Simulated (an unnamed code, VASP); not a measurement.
## TaN: VASP beside the unnamed code

File INCAR:

```
SYSTEM = TaN
ALGO     = Normal         ! electronic algorithm
EDIFF    = 1E-6           ! SCF threshold, eV
ENCUT    = 700            ! plane-wave cutoff, eV
GGA      = PE             ! functional
GGA_COMPAT= .False.      
ISIF     = 2              ! what is computed and relaxed
ISMEAR   = -1             ! smearing method
LASPH    = .True.         ! aspherical terms in the spheres
LCHARG   = .False.        ! write CHGCAR
LREAL    = .False.        ! projectors in reciprocal space
LWAVE    = .False.        ! write WAVECAR
NBANDS   = 16             ! bands
NELM     = 120            ! most SCF steps
PREC     = Accurate       ! precision mode
SIGMA    = 0.05           ! smearing width, eV
```

The input KPOINTS:

```
k-points
0
Gamma
  10 10 10
  0 0 0
```

The input POSCAR:

```
TaN
1.0
    0.0000000000      2.2113230000      2.2113230000
    2.2113230000      0.0000000000      2.2113230000
    2.2113230000      2.2113230000      0.0000000000
Ta N
1 1
Direct
    0.5135260000      0.4842130000      0.5289790000
   -0.0129020000     -0.0147020000      0.0156950000
```

Contents of input.yaml:

```yaml
crystal:
  lattice:
    - [0.0, 2.211323, 2.211323]
    - [2.211323, 0.0, 2.211323]
    - [2.211323, 2.211323, 0.0]
  atoms:
    - { symbol: Ta, position: [0.513526, 0.484213, 0.528979] }
    - { symbol: "N", position: [-0.012902, -0.014702, 0.015695] }
hamiltonian:
  xc: pbe
  pseudopotentials: { kind: paw, paw: { folder: soft_1 } }
kpoints:
  mp_grid: { grid: [10, 10, 10] }
scf:
  occupations: { method: fermi_dirac, width: 0.05 }
output:
  forces: true
  stress: true
  eigenvalues: true
```

Change from the starting cell: atoms moved at random, drawn with an rms of 0.05 Å.

Alike in both runs: task single point; functional PBE; k mesh 10 × 10 × 10; occupations fermi-dirac, width 0.05 eV; no spin polarisation.

|  | VASP | unnamed code |
| --- | --- | --- |
| version | VASP 6.6.1 | unnamed code |
| potentials or method | VASP PAW PBE potentials, release 64 (Ta_sv_GW, N) | unnamed-code PAW soft_1 |
| plane-wave cutoff (eV) | 700 | 420 |
| valence electrons in the cell | 18 | 18 |

```tsv
	VASP	unnamed code	unnamed code less VASP
gap on the k mesh at the Fermi level (eV)	none	none	-
pressure (GPa)	0.4	0.3	-0.11
traceless stress, the component that is largest in VASP (GPa)	1.42	1.40	-0.016
rms of the force components (eV/Å)	0.476	0.473	-0.0032
```

Atom by atom the forces differ by 0.003 eV/Å (rms over components). A gap of «none» marks a metal or a gap that the smearing closes.

Spin-orbit coupling is off throughout.

How long it took:

- unnamed code: 10 s of wall time on 1 thread of an Intel Xeon at 2.3 GHz, started by `dft run input.yaml --threads 1 --pin off --max-ram 3584MiB --backend cpu --events-out ev --progress --plain --runs-dir out`.

Each run was timed once on a shared host, so it is rough. A time includes anything else that the run computed. The unnamed code was a development build. These times show the scale of the cost.
